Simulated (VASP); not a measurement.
## HO16 (a cell with a defect): single point with PBE

The system is HO16 (a cell with a defect).

```
O H
1.0
     2.82600    1.63159    6.77333
    -2.82600    1.63159    6.77333
     0.00000   -3.26318    6.77333
O H
16 1
Direct
  0.03521 0.20824 0.86854
  0.55363 0.24426 0.60923
  0.03575 0.07566 0.48856
  0.53667 0.36381 0.04285
  0.92730 0.74209 0.96794
  0.45308 0.88634 0.52056
  0.03129 0.55507 0.52115
  0.46406 0.94941 0.00908
  0.51669 0.99798 0.08263
  0.95997 0.51938 0.43228
  0.54672 0.92138 0.56836
  0.92148 0.65920 0.87584
  0.58134 0.41114 0.13212
  0.99480 0.96447 0.46890
  0.60341 0.36459 0.61145
  0.95375 0.12045 0.86255
  0.14197 0.44059 0.29474
```

```yaml
Program: VASP 6.6.1
Task: single point
Functional: PBE
Potentials_or_basis: VASP PAW PBE potentials, release 64 (O, H)
Cutoff: 520 eV
k_mesh: 2 × 2 × 2
Occupations: fermi-dirac, width 0.02 eV
Spin: collinear spin
Starting_moments: "[0.11, 0.0, 0.0, -0.33, 0.0, -0.53, -0.09, 0.0, 0.0, 0.0, -0.54, 0.0, -0.38, 0.0, 0.0, 0.12, 0.0] μB"
Dipole_correction: no
Further_INCAR_settings: LREAL = Auto; ALGO = Normal; EDIFF = 1e-06; NBANDS = 66
```

The pressure is 8.9 GPa and the largest force is 3.350 eV/Å. The band gap on the k mesh is 0.71 eV and the net moment is -3.00 μB per cell. The site moments are O +0.17, +0.04, -0.07, -0.51, +0.06, -0.75, -0.12, -0.05, -0.04, -0.77, -0.58, +0.19 (each value once); H -0.00 μB and the valence electrons inside the program's atomic spheres are O 4.91, 4.92, 4.97, 4.89, 4.95, 4.85, 4.96, 4.98, 5.03, 4.94, 4.88, 4.90, 4.93 (each value once); H 0.72.

Forces on the atoms (eV/Å):
```
O   -0.110  0.234  0.886
O   -0.420  0.121 -1.909
O   -0.666  0.356  2.441
O   -0.380 -0.376 -0.165
O    0.382  0.715 -1.251
O   -0.130 -0.448 -1.432
O    0.184 -0.141  0.308
O    0.285  0.638 -3.143
O   -0.332 -0.053  3.333
O    0.358 -0.006  0.315
O   -0.058 -0.124  1.909
O    0.001 -0.424  0.519
O   -0.236  0.511  0.391
O    0.198 -0.893 -2.244
O    0.479 -0.375  1.018
O    0.088  0.097 -0.631
H    0.357  0.166 -0.347
```

Stress tensor (GPa, compression positive):
```
 6.16  1.18 -0.66
 1.18  3.60  1.26
-0.66  1.26 16.94
```

Levels at points of the mesh, in eV from the valence-band top:
Spin up:
| k point | band 45 | band 46 | band 47 | band 48 | band 49 | band 50 |
| --- | --- | --- | --- | --- | --- | --- |
| (0.00, 0.00, 0.00) | -0.76 | -0.56 | -0.31 | 0.78 | 1.11 | 1.17 |
| (0.50, 0.00, 0.00) | -1.00 | -0.89 | -0.50 | 0.74 | 0.86 | 1.07 |
| (0.00, 0.50, 0.00) | -0.72 | -0.57 | -0.41 | 0.79 | 0.97 | 1.15 |
| (0.00, 0.00, 0.50) | -1.03 | -0.77 | -0.57 | 0.72 | 1.03 | 1.09 |
| (0.50, 0.50, 0.00) | -1.02 | -0.92 | -0.57 | 0.77 | 0.98 | 1.06 |
| (0.50, 0.00, 0.50) | -0.72 | -0.68 | -0.32 | 0.84 | 0.97 | 1.08 |
| (0.00, 0.50, 0.50) | -0.99 | -0.90 | -0.68 | 0.71 | 0.89 | 1.03 |
| (0.50, 0.50, 0.50) | -0.79 | -0.55 | -0.35 | 0.77 | 1.07 | 1.21 |
Spin down:
```
           k point  band 46  band 47  band 48  band 49  band 50  band 51  band 52  band 53  band 54  band 55
(0.00, 0.00, 0.00)    -0.76    -0.69    -0.35    -0.30    -0.08     1.02     1.23     1.34     1.49     1.56
(0.50, 0.00, 0.00)    -1.02    -0.78    -0.64    -0.40    -0.21     0.87     1.10     1.44     1.47     1.65
(0.00, 0.50, 0.00)    -0.84    -0.72    -0.50    -0.46     0.00     0.81     1.17     1.26     1.38     1.47
(0.00, 0.00, 0.50)    -0.97    -0.83    -0.70    -0.36    -0.06     0.77     1.14     1.34     1.45     1.51
(0.50, 0.50, 0.00)    -1.11    -0.81    -0.62    -0.39    -0.04     0.77     1.13     1.36     1.45     1.52
(0.50, 0.00, 0.50)    -0.85    -0.75    -0.50    -0.37    -0.01     0.83     1.14     1.26     1.41     1.47
(0.00, 0.50, 0.50)    -1.02    -0.91    -0.82    -0.33    -0.17     0.87     1.09     1.45     1.51     1.56
(0.50, 0.50, 0.50)    -0.83    -0.55    -0.48    -0.30    -0.07     1.05     1.23     1.34     1.48     1.56
```

Run time: 40 min on 1 thread of Intel Xeon 8259CL, on a shared host, peak memory 0.62 GiB.

Caveat: the k points lie up to 0.66 Å⁻¹ apart; the standard files for N, O and F lose accuracy on very short bonds.
